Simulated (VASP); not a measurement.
# Cr (Im-3m) in VASP: further runs

Cr is run at these levels: RPBE; tasks: single point.

Program: VASP 6.6.1. These are calculated values, not measurements. Logs are shortened: lines on timing, memory, paths and dates and some standing lists are left out, and cuts for length are marked.

### 1 The cell of the first run

Symmetry: Im-3m, No. 229, cubic system. The conventional cell has a = 2.868 Å, b = 2.868 Å, c = 2.868 Å, α = 90.00°, β = 90.00°, γ = 90.00°. Within 3.3 Å of Cr (site symmetry m-3m) lie 14 Cr at 2.48 to 2.87 Å.

### 2 Single point, RPBE

File INCAR:

```
SYSTEM = Cr
  ALGO = Normal
  EDIFF = 1E-6
  ENCUT = 520
  GGA = RP
  ISIF = 2
  ISMEAR = -1
  LASPH = .True.
  LCHARG = .False.
  LREAL = .False.
  LWAVE = .False.
  NBANDS = 12
  NELM = 80
  PREC = Accurate
  SIGMA = 0.1
```

File KPOINTS:

```
k-points
0
Gamma
  25 25 25
  0 0 0
```

File POSCAR:

```
Cr
1.0
   -1.4341531874      1.4341531874      1.4341531874
    1.4341531874     -1.4341531874      1.4341531874
    1.4341531874      1.4341531874     -1.4341531874
Cr
1
Direct
    0.0000000000      0.0000000000      0.0000000000
```

Potentials or basis: VASP PAW PBE potentials, release 64 (Cr_pv).

Started as:

```console
$ cat potpaw_PBE.64/Cr_pv/POTCAR > POTCAR
$ mpirun -np 1 vasp_std > vasp.out
```

OUTCAR:

```text
SYSTEM = Cr
   EDIFF = 1E-6
   ENCUT = 520
   GGA = RP
   ISIF = 2
   ISMEAR = -1
   LASPH = .True.
   LREAL = .False.
   NELM = 80
   PREC = Accurate

 ion  position               nearest neighbor table
   1  0.000  0.000  0.000-

  LATTYP: Found a body centered cubic cell.
 ALAT       =     2.8683063748

  Lattice vectors:

 A1 = (  -1.4341531874,   1.4341531874,   1.4341531874)
 A2 = (   1.4341531874,  -1.4341531874,   1.4341531874)
 A3 = (   1.4341531874,   1.4341531874,  -1.4341531874)

Analysis of symmetry for initial positions (statically):
=====================================================================
 Subroutine PRICEL returns:
 Original cell was already a primitive cell.

 Routine SETGRP: Setting up the symmetry group for a
 body centered cubic supercell.

 Subroutine GETGRP returns: Found 48 space group operations
[... 9 lines left out ...]

 Routine SETGRP: Setting up the symmetry group for a
 body centered cubic supercell.

 Subroutine GETGRP returns: Found 48 space group operations
[... 11 lines left out ...]
                                     Primitive cell

  volume of cell :      11.7990

  direct lattice vectors                    reciprocal lattice vectors
    -1.434153187  1.434153187  1.434153187     0.000000000  0.348637792  0.348637792
     1.434153187 -1.434153187  1.434153187     0.348637792  0.000000000  0.348637792
     1.434153187  1.434153187 -1.434153187     0.348637792  0.348637792  0.000000000

  length of vectors
     2.484026186  2.484026186  2.484026186     0.493048293  0.493048293  0.493048293

  position of ions in fractional coordinates (direct lattice)
     0.000000000  0.000000000  0.000000000

  ion indices of the primitive-cell ions
   primitive index   ion index
                 1           1

----------------------------------------------------------------------------------------

 KPOINTS: k-points

Automatic generation of k-mesh.
 Grid dimensions read from file:
 generate k-points for:   25   25   25

 Generating k-lattice:

  Cartesian coordinates                     Fractional coordinates (reciprocal lattice)
     0.000000000  0.013945512  0.013945512     0.040000000  0.000000000  0.000000000
     0.013945512  0.000000000  0.013945512     0.000000000  0.040000000  0.000000000
     0.013945512  0.013945512  0.000000000     0.000000000  0.000000000  0.040000000

  Length of vectors
     0.019721932  0.019721932  0.019721932

  Shift w.r.t. Gamma in fractional coordinates (k-lattice)
     0.000000000  0.000000000  0.000000000

 Subroutine IBZKPT returns following result:
 ===========================================

 Found    455 irreducible k-points:

 Following reciprocal coordinates:
            Coordinates               Weight
  0.000000  0.000000  0.000000      1.000000
  0.040000  0.000000  0.000000     12.000000
  0.080000  0.000000  0.000000     12.000000
  0.120000  0.000000  0.000000     12.000000
  0.160000  0.000000  0.000000     12.000000
  0.200000  0.000000  0.000000     12.000000
[... 16 lines left out ...]
  0.400000  0.040000  0.000000     48.000000
  0.440000  0.040000  0.000000     48.000000
 [... further k-points ...]
   k-points           NKPTS =    455   k-points in BZ     NKDIM =    455   number of bands    NBANDS=     12
   number of dos      NEDOS =    301   number of ions     NIONS =      1
   total plane-waves  NPLWV =   5832
   dimension x,y,z NGX =    18 NGY =   18 NGZ =   18
   dimension x,y,z NGXF=    36 NGYF=   36 NGZF=   36
   ions per type =               1
   NGX,Y,Z   is equivalent  to a cutoff of  12.05, 12.05, 12.05 a.u.
   NGXF,Y,Z  is equivalent  to a cutoff of  24.09, 24.09, 24.09 a.u.
 SYSTEM =  Cr
   PREC   = accura    normal or accurate (medium, high low for compatibility)
   ISTART =      0    job   : 0-new  1-cont  2-samecut
   ICHARG =      2    charge: 1-file 2-atom 10-const
   ISPIN  =      1    spin polarized calculation?
   LNONCOLLINEAR =      F non collinear calculations
   LSORBIT =      F    spin-orbit coupling
   LASPH  =      T    aspherical Exc in radial PAW
   ENCUT  =  520.0 eV  38.22 Ry    6.18 a.u.   4.62  4.62  4.62*2*pi/ulx,y,z
   NELM   =     80;   NELMIN=  2; NELMDL= -5     # of ELM steps
   EDIFF  = 0.1E-05   stopping-criterion for ELM
   LREAL  =      F    real-space projection
   EDIFFG = 0.1E-04   stopping-criterion for IOM
   NSW    =      0    number of steps for IOM
   IBRION =     -1    ionic relax: 0-MD 1-quasi-New 2-CG
   NFREE  =      0    steps in history (QN), initial steepest desc. (CG)
   ISIF   =      2    stress and relaxation
   ISYM   =      2    0-nonsym 1-usesym 2-fastsym
   POTIM  = 0.5000    time-step for ionic-motion
   TEBEG  =    0.0;   TEEND  =   0.0 temperature during run
   PSTRESS=    0.0 pullay stress
   NELECT =      12.0000    total number of electrons
   NUPDOWN=      -1.0000    fix difference up-down
   EMIN   =  10.00;   EMAX   =-10.00  energy-range for DOS
   EFERMI =   0.00;   METHOD = LEGACY
   ISMEAR =    -1;   SIGMA  =   0.10  broadening in eV -4-tet -1-fermi 0-gaus
   EFERMI_NEDOS =   21; number of points for ismear=-14 and -15
   IALGO  =     38    algorithm
   IMIX   =      4    mixing-type and parameters
     AMIX     =   0.40;   BMIX     =  1.00
     AMIX_MAG =   1.60;   BMIX_MAG =  1.00
  volume/ion in A,a.u.               =      11.80        79.62
  Fermi-wavevector in a.u.,A,eV,Ry     =   1.646341  3.111133 36.877742  2.710438
  Thomas-Fermi vector in A             =   2.735985
   LORBIT       =      0    0 simple, 1 ext, 2 COOP (PROOUT), +10 PAW based schemes
   GGA     = RP    functional components
   LHFCALC =     F    Hartree Fock is set to
   AEXX    =    0.0000 exact exchange contribution
   IVDW    =     0    specifies the selected vdW correction
   LEPSILON=     F    determine dielectric tensor
   LRPA    =     F    only Hartree local field effects (RPA)
 non-spin polarized calculation
  energy-cutoff  :      520.00
  volume of cell :       11.80
 maximum number of plane-waves:       331
   NGX =  9   NGY =  9   NGZ =  9

 number of electron      11.9999983 magnetization

 Free energy of the ion-electron system (eV)
  ---------------------------------------------------
  ext. energy  EPLUGINS =         0.00000000
  ---------------------------------------------------
  free energy    TOTEN  =        -8.99900670 eV

  energy without entropy =       -8.97371381  energy(sigma->0) =       -8.98636026

 E-fermi :  10.7841     XC(G=0): -13.4346

 val. band max:       10.7807783924   @ k =  -0.3200   0.3200   0.2800
 cond. band min:      10.7873123065   @ k =   0.1200   0.0800   0.0000
 fundamental gap:      0.0065339141
 Fermi energy:        10.7841454753

 k-point     1 :       0.0000    0.0000    0.0000
  band No.  band energies     occupation
      1     -32.0388      2.00000
      2     -32.0388      2.00000
      3     -32.0388      2.00000
      4       2.9966      2.00000
      5       9.9031      1.99970
      6       9.9031      1.99970
      7       9.9031      1.99970
      8      11.9152      0.00002
      9      11.9152      0.00002
     10      17.9317      0.00000
     11      32.9018      0.00000
     12      32.9018      0.00000

 k-point     2 :       0.0400    0.0000    0.0000
  band No.  band energies     occupation
      1     -32.0528      2.00000
      2     -32.0431      2.00000
      3     -32.0389      2.00000
      4       3.0659      2.00000
      5       9.8765      1.99977
      6       9.8992      1.99971
      7       9.9494      1.99953
      8      11.8846      0.00003
      9      11.9170      0.00002
     10      17.9318      0.00000
     11      32.7258      0.00000
     12      32.8824      0.00000

 k-point     3 :       0.0800    0.0000    0.0000
  band No.  band energies     occupation
      1     -32.0937      2.00000
      2     -32.0557      2.00000
      3     -32.0391      2.00000
      4       3.2708      2.00000
      5       9.7990      1.99989
      6       9.8834      1.99976
      7      10.0867      1.99813
      8      11.8030      0.00008
      9      11.9229      0.00002
     10      17.9317      0.00000
     11      32.2171      0.00000
     12      32.7943      0.00000

 k-point     4 :       0.1200    0.0000    0.0000
  band No.  band energies     occupation
      1     -32.1586      2.00000
      2     -32.0758      2.00000
      3     -32.0395      2.00000
      4       3.6024      2.00000
      5       9.6773      1.99997
      6       9.8450      1.99983
      7      10.3103      1.98264
      8      11.6992      0.00021
      9      11.9340      0.00002
     10      17.9315      0.00000
     11      31.4148      0.00000
     12      32.5630      0.00000

 k-point     5 :       0.1600    0.0000    0.0000
  band No.  band energies     occupation
      1     -32.2431      2.00000
      2     -32.1021      2.00000
      3     -32.0400      2.00000
      4       4.0443      2.00000
      5       9.5213      1.99999
      6       9.7746      1.99992
      7      10.6121      1.69636
      8      11.6111      0.00051
      9      11.9518      0.00002
     10      17.9313      0.00000
     11      30.3584      0.00000
     12      32.1264      0.00000
[... 228 lines left out ...]
      1     -32.6977      2.00000
      2     -32.2482      2.00000
      3     -32.0482      2.00000
      4       6.2777      2.00000
      5       8.7247      2.00000
      6       9.9078      1.99969
      7      11.7371      0.00015
      8      12.1576      0.00000
      9      12.6007      0.00000
     10      17.9278      0.00000
     11      24.0394      0.00000
     12      28.8918      0.00000

 k-point    22 :       0.3600    0.0400    0.0000
  band No.  band energies     occupation
      1     -32.7759      2.00000
      2     -32.2746      2.00000
      3     -32.0488      2.00000
      4       6.4456      2.00000
      5       8.5920      2.00000
      6      10.3816      1.96492
      7      11.8257      0.00006
      8      12.2160      0.00000
      9      13.0195      0.00000
     10      17.9255      0.00000
     11      22.6920      0.00000
     12      28.3618      0.00000

 k-point    23 :       0.4000    0.0400    0.0000
  band No.  band energies     occupation
      1     -32.8352      2.00000
      2     -32.2948      2.00000
      3     -32.0492      2.00000
      4       6.4991      2.00000
      5       8.4928      2.00000
      6      10.9177      0.41635
      7      11.8878      0.00003
      8      12.2899      0.00000
      9      13.3686      0.00000
     10      17.9221      0.00000
     11      21.5501      0.00000
     12      27.9652      0.00000

 k-point    24 :       0.4400    0.0400    0.0000
  band No.  band energies     occupation
      1     -32.8721      2.00000
      2     -32.3073      2.00000
      3     -32.0495      2.00000
      4       6.5043      2.00000
      5       8.4314      2.00000
      6      11.3417      0.00755
      7      11.9047      0.00003
      8      12.3777      0.00000
      9      13.6099      0.00000
     10      17.9176      0.00000
     11      20.7526      0.00000
     12      27.7200      0.00000

 [... further k-points ...]
[... 5 lines left out ...]
  --------------------------------------------------------------------------------------
  -------------------------------------------------------------------------------------
  Total       -0.0330670     -0.0330670     -0.0330670      0.0000000      0.0000000      0.0000000
  in kB       -4.4901257     -4.4901257     -4.4901257      0.0000000      0.0000000      0.0000000
  external PRESSURE =      -4.4901257 kB  Pullay stress =       0.0000000 kB

 VOLUME and BASIS-vectors are now :
 -----------------------------------------------------------------------------
  energy-cutoff  :      520.00
  volume of cell :       11.80
      direct lattice vectors                 reciprocal lattice vectors
    -1.434153187  1.434153187  1.434153187     0.000000000  0.348637792  0.348637792
     1.434153187 -1.434153187  1.434153187     0.348637792  0.000000000  0.348637792
     1.434153187  1.434153187 -1.434153187     0.348637792  0.348637792  0.000000000

 POSITION                                       TOTAL-FORCE (eV/Angst)
 -----------------------------------------------------------------------------------
      0.00000      0.00000      0.00000         0.000000      0.000000      0.000000
 -----------------------------------------------------------------------------------
    total drift:                                0.000000      0.000000      0.000000

  FREE ENERGIE OF THE ION-ELECTRON SYSTEM (eV)
  ---------------------------------------------------
  free  energy   TOTEN  =        -8.9990066998 eV

  energy  without entropy=       -8.9737138139  energy(sigma->0) =       -8.98636026
```

Run time: 21 s. Hardware: 1 thread of Intel Xeon 6975P-C (Granite Rapids), shared host; peak memory 0.17 GiB.

Results:

```
Free energy            : -8.9990 eV
Pressure               : -0.4 GPa
Band gap on the k mesh : zero (band 6 reaches 13.10 eV, above the bottom of band 7 at 9.90 eV)
```

Levels at points of the mesh, in eV from the Fermi level:
```csv
k point,band 2,band 3,band 4,band 5,band 6,band 7,band 8,band 9,band 10,band 11
"(0.00, 0.00, 0.00)",-42.82,-42.82,-7.79,-0.88,-0.88,-0.88,1.13,1.13,7.15,22.12
```

Caveat: the PAW data sets were made with another functional, which shifts forces and pressure a little; the run has no spin polarisation.

### 3 Single point, RPBE (volume scaled by 1.04)

File INCAR:

```
  PREC = Accurate
  ENCUT = 520
  EDIFF = 1E-7
  ISMEAR = -1
  SIGMA = 0.1
  LREAL = F
  LASPH = T
  NELM = 80
  ALGO = Normal
  ISIF = 2
  LWAVE = F
  LCHARG = F
  GGA = RP
  NBANDS = 12
```

File KPOINTS:

```
Automatic mesh
0
Gamma
  25 25 25
```

File POSCAR:

```
Cr
1.0
   -1.4530257883      1.4530257883      1.4530257883
    1.4530257883     -1.4530257883      1.4530257883
    1.4530257883      1.4530257883     -1.4530257883
Cr
1
Direct
    0.0000000000      0.0000000000      0.0000000000
```

Potentials or basis: VASP PAW PBE potentials, release 64 (Cr_pv).

Started as:

```console
$ cat potpaw_PBE.64/Cr_pv/POTCAR > POTCAR
$ mpirun -np 1 vasp_std > vasp.out
```

It took 28 s on 1 thread of Intel Xeon 6975P-C (Granite Rapids), shared host; peak memory 0.17 GiB.

The run converged. Its results:

```
Free energy            : -8.9847 eV
Pressure               : -9.1 GPa
Band gap on the k mesh : zero (band 6 reaches 12.44 eV, above the bottom of band 7 at 9.41 eV)
```

Levels at points of the mesh, in eV from the Fermi level:
```tsv
k point	band 4	band 5	band 6	band 7	band 8	band 9
(0.00, 0.00, 0.00)	-7.63	-0.83	-0.83	-0.83	1.08	1.08
```

Caveat: the PAW data sets were made with another functional, which shifts forces and pressure a little; the run has no spin polarisation. Spin polarisation is off, so any magnetic state and its effect on volume and gap are missing.

(Continued in part 2 of 2.)
